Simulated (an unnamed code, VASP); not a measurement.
Ta3B2N in VASP and in the unnamed code

```
Ta B N
1.0
     3.02030    0.00000    0.00000
     0.00000    3.02030    0.00000
     0.00000    0.00000    8.71352
Ta B N
3 2 1
Direct
  0.00000 0.00000 0.22529
  0.00000 0.00000 0.77471
  0.50000 0.50000 0.50000
  0.00000 0.00000 0.50000
  0.50000 0.50000 0.00000
  0.00000 0.00000 0.00000
```

Alike in both runs: task single point; functional PBE; k mesh 6 × 6 × 2; occupations gaussian, width 0.1 eV; collinear spin.

|  | VASP | unnamed code |
| --- | --- | --- |
| version | VASP 6.6.1 | unnamed code |
| potentials or method | VASP PAW PBE potentials, release 64 (Ta_pv, B, N) | scalar-relativistic, plane waves, PAW |
| plane-wave cutoff (eV) | 600 | 420 |
| valence electrons in the cell | 44 | 50 |

|  | VASP | unnamed code | unnamed code less VASP |
| --- | --- | --- | --- |
| gap on the k mesh at the Fermi level (eV) | none | none | - |
| pressure (GPa) | 0.4 | 0.1 | -0.30 |
| traceless stress, the component that is largest in VASP (GPa) | 0.44 | 0.16 | -0.282 |
| rms of the force components (eV/Å) | 0.024 | 0.008 | -0.0166 |
| net moment per atom (μB) | 0.00 | 0.00 | 0.000 |

Atom by atom the forces differ by 0.017 eV/Å (rms over components). A gap of «none» marks a metal or a gap that the smearing closes. VASP's potentials hold 44 valence electrons a cell and the unnamed code's 50, so a difference there can come from the potentials and not from the codes. The unnamed code's warnings: seeded moment not kept.

The k mesh is coarse, so the values compare programs but aren't converged. Spin-orbit coupling is off throughout.

How long it took:

- unnamed code: 7.9 s of wall time on 1 thread of an AMD EPYC 7R43 (Zen 3), started by `dft run input.yaml --threads 1 --pin off --max-ram 2560MiB --backend cpu --events-out ev --progress --plain --runs-dir out`.

Each run was timed once on a host shared with other jobs, which can slow it. A run may also have computed things that aren't shown. The unnamed code was a development build. These times show the scale of the cost.
